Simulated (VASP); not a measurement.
# Ti2CO2 in VASP: single point with PBE+D3(BJ)

Aim: the single point of Ti2CO2 with PBE+D3(BJ).

All numbers are computed with VASP 6.6.1; they aren't measurements. Logs are shortened: lines on timing, memory, paths and dates and some standing lists are left out, and cuts for length are marked.

## Step 1: The cell of the first run

The cell holds a slab with vacuum, 5 atoms: a = 2.952 Å, b = 2.952 Å, c = 29.600 Å, α = 90.00°, β = 90.00°, γ = 120.00°.

## Step 2: Single point, PBE+D3(BJ)

Contents of INCAR:

```
SYSTEM = Ti2CO2
  PREC = Accurate
  ENCUT = 520
  EDIFF = 1E-6
  ISMEAR = 0
  SIGMA = 0.04
  LREAL = .False.
  LASPH = .True.
  NELM = 120
  ALGO = Normal
  ISIF = 2
  LWAVE = .False.
  LCHARG = .True.
  LDIPOL = .True.
  IDIPOL = 3
  DIPOL = 0.5 0.5 0.329
  GGA = PE
  IVDW = 12
  LELF = .True.
  LVHAR = .True.
  LVACPOTAV = .True.
  NBANDS = 28
  GGA_COMPAT = .False.
  NELMDL = -8
```

Contents of KPOINTS:

```
regular mesh
0
Gamma
  12 12 1
  0 0 0
```

Contents of POSCAR:

```
Ti2CO2
1.0
    2.9520788706      0.0000000000      0.0000000000
   -1.4760394353      2.5565752959      0.0000000000
    0.0000000000      0.0000000000     29.6000000000
O Ti C
2 2 1
Direct
    0.6666666667      0.3333333333      0.2532350579
    0.3333333333      0.6666666667      0.4054102795
    0.3333333333      0.6666666667      0.2851076253
    0.6666666667      0.3333333333      0.3733980275
    0.0000000000      0.0000000000      0.3293216626
```

Potentials or basis: VASP PAW PBE potentials, release 64 (O, Ti_sv, C).

Run with:

```sh
$ cat potpaw_PBE.64/O/POTCAR potpaw_PBE.64/Ti_sv/POTCAR potpaw_PBE.64/C/POTCAR > POTCAR
$ mpirun -np 1 vasp_std > vasp.out
```

OUTCAR:

```text
SYSTEM = Ti2CO2
   PREC = Accurate
   ENCUT = 520
   EDIFF = 1E-6
   ISMEAR = 0
   LREAL = .False.
   LASPH = .True.
   NELM = 120
   ISIF = 2
   GGA = PE
   IVDW = 12
   NELMDL = -8
 IVDW          = 12

 ion  position               nearest neighbor table
   1  0.667  0.333  0.253-   3 1.95   3 1.95   3 1.95
   2  0.333  0.667  0.405-   4 1.95   4 1.95   4 1.95
   3  0.333  0.667  0.285-   1 1.95   1 1.95   1 1.95   5 2.15   5 2.15   5 2.15
   4  0.667  0.333  0.373-   2 1.95   2 1.95   2 1.95   5 2.15   5 2.15   5 2.15
   5  0.000  0.000  0.329-   4 2.15   4 2.15   4 2.15   3 2.15   3 2.15   3 2.15

  LATTYP: Found a hexagonal cell.
 ALAT       =     2.9520788706
 C/A-ratio  =    10.0268323773

  Lattice vectors:

 A1 = (   2.9520788706,   0.0000000000,   0.0000000000)
 A2 = (  -1.4760394353,   2.5565752959,   0.0000000000)
 A3 = (   0.0000000000,   0.0000000000,  29.6000000000)

Analysis of symmetry for initial positions (statically):
=====================================================================
 Subroutine PRICEL returns:
 Original cell was already a primitive cell.

 Routine SETGRP: Setting up the symmetry group for a
 hexagonal supercell.

 Subroutine GETGRP returns: Found  6 space group operations
 (whereof  6 operations were pure point group operations)
 out of a pool of 24 trial point group operations.

The static configuration has the point symmetry C_3v.

Analysis of symmetry for dynamics (positions and initial velocities):
=====================================================================
 Subroutine PRICEL returns:
 Original cell was already a primitive cell.

 Routine SETGRP: Setting up the symmetry group for a
 hexagonal supercell.

 Subroutine GETGRP returns: Found  6 space group operations
 (whereof  6 operations were pure point group operations)
 out of a pool of 24 trial point group operations.

The dynamic configuration has the point symmetry C_3v.

 Subroutine INISYM returns: Found  6 space group operations
 (whereof  6 operations are pure point group operations),
 and found     1 'primitive' translations

----------------------------------------------------------------------------------------

                                     Primitive cell

  volume of cell :     223.3975

  direct lattice vectors                    reciprocal lattice vectors
     2.952078871  0.000000000  0.000000000     0.338744337  0.195574134  0.000000000
    -1.476039435  2.556575296  0.000000000     0.000000000  0.391148268  0.000000000
     0.000000000  0.000000000 29.600000000     0.000000000  0.000000000  0.033783784

  length of vectors
     2.952078871  2.952078871 29.600000000     0.391148268  0.391148268  0.033783784

  position of ions in fractional coordinates (direct lattice)
     0.666666667  0.333333333  0.253235058
     0.333333333  0.666666667  0.405410280
     0.333333333  0.666666667  0.285107625
     0.666666667  0.333333333  0.373398028
     0.000000000  0.000000000  0.329321663

  ion indices of the primitive-cell ions
   primitive index   ion index
                 1           1
                 2           2
                 3           3
                 4           4
                 5           5

----------------------------------------------------------------------------------------

 KPOINTS: regular mesh

Automatic generation of k-mesh.
 Grid dimensions read from file:
 generate k-points for:   12   12    1

 Generating k-lattice:

  Cartesian coordinates                     Fractional coordinates (reciprocal lattice)
     0.028228695  0.016297845  0.000000000     0.083333333  0.000000000  0.000000000
     0.000000000  0.032595689  0.000000000     0.000000000  0.083333333  0.000000000
     0.000000000  0.000000000  0.033783784     0.000000000  0.000000000  1.000000000

  Length of vectors
     0.032595689  0.032595689  0.033783784

  Shift w.r.t. Gamma in fractional coordinates (k-lattice)
     0.000000000  0.000000000  0.000000000

 Subroutine IBZKPT returns following result:
 ===========================================

 Found     19 irreducible k-points:

 Following reciprocal coordinates:
            Coordinates               Weight
  0.000000  0.000000  0.000000      1.000000
  0.083333  0.000000  0.000000      6.000000
  0.166667  0.000000  0.000000      6.000000
  0.250000  0.000000  0.000000      6.000000
  0.333333  0.000000  0.000000      6.000000
  0.416667  0.000000  0.000000      6.000000
[... 11 lines left out ...]
  0.333333  0.250000  0.000000     12.000000
  0.333333  0.333333  0.000000      2.000000
   k-points           NKPTS =     19   k-points in BZ     NKDIM =     19   number of bands    NBANDS=     28
   number of dos      NEDOS =    301   number of ions     NIONS =      5
   total plane-waves  NPLWV = 129024
   dimension x,y,z NGX =    24 NGY =   24 NGZ =  224
   dimension x,y,z NGXF=    48 NGYF=   48 NGZF=  448
   ions per type =               2   2   1
   NGX,Y,Z   is equivalent  to a cutoff of  13.52, 13.52, 12.58 a.u.
   NGXF,Y,Z  is equivalent  to a cutoff of  27.03, 27.03, 25.16 a.u.
 SYSTEM =  Ti2CO2
   PREC   = accura    normal or accurate (medium, high low for compatibility)
   ISTART =      0    job   : 0-new  1-cont  2-samecut
   ICHARG =      2    charge: 1-file 2-atom 10-const
   ISPIN  =      1    spin polarized calculation?
   LNONCOLLINEAR =      F non collinear calculations
   LSORBIT =      F    spin-orbit coupling
   LASPH  =      T    aspherical Exc in radial PAW
   ENCUT  =  520.0 eV  38.22 Ry    6.18 a.u.   5.49  5.49 55.04*2*pi/ulx,y,z
   NELM   =    120;   NELMIN=  2; NELMDL= -8     # of ELM steps
   EDIFF  = 0.1E-05   stopping-criterion for ELM
   LREAL  =      F    real-space projection
   EDIFFG = 0.1E-04   stopping-criterion for IOM
   NSW    =      0    number of steps for IOM
   IBRION =     -1    ionic relax: 0-MD 1-quasi-New 2-CG
   NFREE  =      0    steps in history (QN), initial steepest desc. (CG)
   ISIF   =      2    stress and relaxation
   ISYM   =      2    0-nonsym 1-usesym 2-fastsym
   POTIM  = 0.5000    time-step for ionic-motion
   TEBEG  =    0.0;   TEEND  =   0.0 temperature during run
   PSTRESS=    0.0 pullay stress
   NELECT =      40.0000    total number of electrons
   NUPDOWN=      -1.0000    fix difference up-down
   EMIN   =  10.00;   EMAX   =-10.00  energy-range for DOS
   EFERMI =   0.00;   METHOD = LEGACY
   ISMEAR =     0;   SIGMA  =   0.04  broadening in eV -4-tet -1-fermi 0-gaus
   EFERMI_NEDOS =   21; number of points for ismear=-14 and -15
   IALGO  =     38    algorithm
   IMIX   =      4    mixing-type and parameters
     AMIX     =   0.40;   BMIX     =  1.00
     AMIX_MAG =   1.60;   BMIX_MAG =  1.00
  volume/ion in A,a.u.               =      44.68       301.51
  Fermi-wavevector in a.u.,A,eV,Ry     =   0.922717  1.743683 11.584103  0.851408
  Thomas-Fermi vector in A             =   2.048275
   LORBIT       =      0    0 simple, 1 ext, 2 COOP (PROOUT), +10 PAW based schemes
   GGA     = PE    functional components
   LHFCALC =     F    Hartree Fock is set to
   AEXX    =    0.0000 exact exchange contribution
   IVDW    =    12    specifies the selected vdW correction
   LEPSILON=     F    determine dielectric tensor
   LRPA    =     F    only Hartree local field effects (RPA)
 non-spin polarized calculation
 Gauss-broadening in eV      SIGMA  =   0.04
  energy-cutoff  :      520.00
  volume of cell :      223.40
 maximum number of plane-waves:      6117
 NGX is ok and might be reduce to    24
   NGX = 11   NGY = 11   NGZ =111

 dipolmoment           0.000000      0.000000     -0.000276 electrons x Angstroem

 number of electron      39.9999999 magnetization

 dipolmoment           0.000000      0.000000      0.001793 electrons x Angstroem

 Free energy of the ion-electron system (eV)
  ---------------------------------------------------
  ext. energy  EPLUGINS =         0.00000000
  ---------------------------------------------------
  free energy    TOTEN  =       -44.91032070 eV

  energy without entropy =      -44.91027033  energy(sigma->0) =      -44.91029551

 E-fermi :  -2.7486     XC(G=0):  -3.0768

 val. band max:       -2.8125051452   @ k =   0.0000   0.0000   0.0000
 cond. band min:      -2.6803772622   @ k =   0.5000   0.0000   0.0000
 fundamental gap:      0.1321278830
 Fermi energy:        -2.7486293584

 k-point     1 :       0.0000    0.0000    0.0000
  band No.  band energies     occupation
      1     -60.4663      2.00000
      2     -60.4341      2.00000
      3     -36.8490      2.00000
      4     -36.6288      2.00000
      5     -36.4704      2.00000
      6     -36.4704      2.00000
[... 20 lines left out ...]
     27       0.6941      0.00000
     28       0.6941      0.00000

 k-point     2 :       0.0833    0.0000    0.0000
  band No.  band energies     occupation
      1     -60.4605      2.00000
      2     -60.4292      2.00000
      3     -36.8369      2.00000
      4     -36.6320      2.00000
      5     -36.5061      2.00000
      6     -36.4895      2.00000
[... 20 lines left out ...]
     27       0.6605      0.00000
     28       0.7358      0.00000

 k-point     3 :       0.1667    0.0000    0.0000
  band No.  band energies     occupation
      1     -60.4448      2.00000
      2     -60.4157      2.00000
      3     -36.8031      2.00000
      4     -36.6768      2.00000
      5     -36.6093      2.00000
      6     -36.5552      2.00000
[... 20 lines left out ...]
     27       0.7888      0.00000
     28       0.8087      0.00000

 k-point     4 :       0.2500    0.0000    0.0000
  band No.  band energies     occupation
      1     -60.4230      2.00000
      2     -60.3974      2.00000
      3     -36.8078      2.00000
      4     -36.7615      2.00000
      5     -36.7512      2.00000
      6     -36.5629      2.00000
[... 423 lines left out ...]
     27       1.0947      0.00000
     28       2.1252      0.00000

 k-point    18 :       0.3333    0.2500    0.0000
  band No.  band energies     occupation
      1     -60.3696      2.00000
      2     -60.3554      2.00000
      3     -36.9831      2.00000
      4     -36.9568      2.00000
      5     -36.7850      2.00000
      6     -36.7336      2.00000
[... 20 lines left out ...]
     27       1.2218      0.00000
     28       1.9950      0.00000

 k-point    19 :       0.3333    0.3333    0.0000
  band No.  band energies     occupation
      1     -60.3665      2.00000
      2     -60.3532      2.00000
      3     -36.9410      2.00000
      4     -36.9257      2.00000
      5     -36.8542      2.00000
      6     -36.7867      2.00000
[... 20 lines left out ...]
     27       1.6178      0.00000
     28       1.6354      0.00000

------------------------ aborting loop because EDIFF is reached ----------------------------------------

 Edisp (eV)   -1.21689

 E8    (eV) :    -0.5299

  FORCE on cell =-STRESS in cart. coord.  units (eV):
  Direction    XX          YY          ZZ          XY          YZ          ZX
  --------------------------------------------------------------------------------------
  -------------------------------------------------------------------------------------
  Total       3.67835     3.67835     0.11749    -0.00000     0.00000     0.00000
  in kB      26.38065    26.38065     0.84262    -0.00000     0.00000     0.00000
  external pressure =       17.87 kB  Pullay stress =        0.00 kB

 VOLUME and BASIS-vectors are now :
 -----------------------------------------------------------------------------
  energy-cutoff  :      520.00
  volume of cell :      223.40
      direct lattice vectors                 reciprocal lattice vectors
     2.952078871  0.000000000  0.000000000     0.338744337  0.195574134  0.000000000
    -1.476039435  2.556575296  0.000000000     0.000000000  0.391148268  0.000000000
     0.000000000  0.000000000 29.600000000     0.000000000  0.000000000  0.033783784

 POSITION                                       TOTAL-FORCE (eV/Angst)
 -----------------------------------------------------------------------------------
      1.47604      0.85219      7.49576        -0.000000      0.000000     -0.045314
     -0.00000      1.70438     12.00014        -0.000000      0.000000     -0.014715
     -0.00000      1.70438      8.43919        -0.000000      0.000000      0.009004
      1.47604      0.85219     11.05258         0.000000     -0.000000      0.093219
      0.00000      0.00000      9.74792        -0.000000      0.000000     -0.042194
 -----------------------------------------------------------------------------------
    total drift:                                0.000000      0.000000     -0.000074

  FREE ENERGIE OF THE ION-ELECTRON SYSTEM (eV)
  ---------------------------------------------------
  free  energy   TOTEN  =       -46.1272090141 eV

  energy  without entropy=      -46.1271586430  energy(sigma->0) =      -46.12718383

 vacuum level on the upper side and lower side of the slab         3.159         3.116
```

Run time: 4.3 min. Hardware: 1 thread of Intel Xeon (Emerald Rapids), shared host; peak memory 0.43 GiB.

What came out:

```yaml
Free_energy: -46.1272 eV
Largest_force: 0.093 eV/Å
Band_gap_on_the_k_mesh: 0.13 eV (least direct gap 0.70 eV)
Dispersion_energy_per_atom: -0.243 eV
```

Forces in eV/Å, atoms in the order of the input:
```
O    0.000  0.000 -0.045
O    0.000  0.000 -0.015
Ti   0.000  0.000  0.009
Ti   0.000  0.000  0.093
C    0.000  0.000 -0.042
```
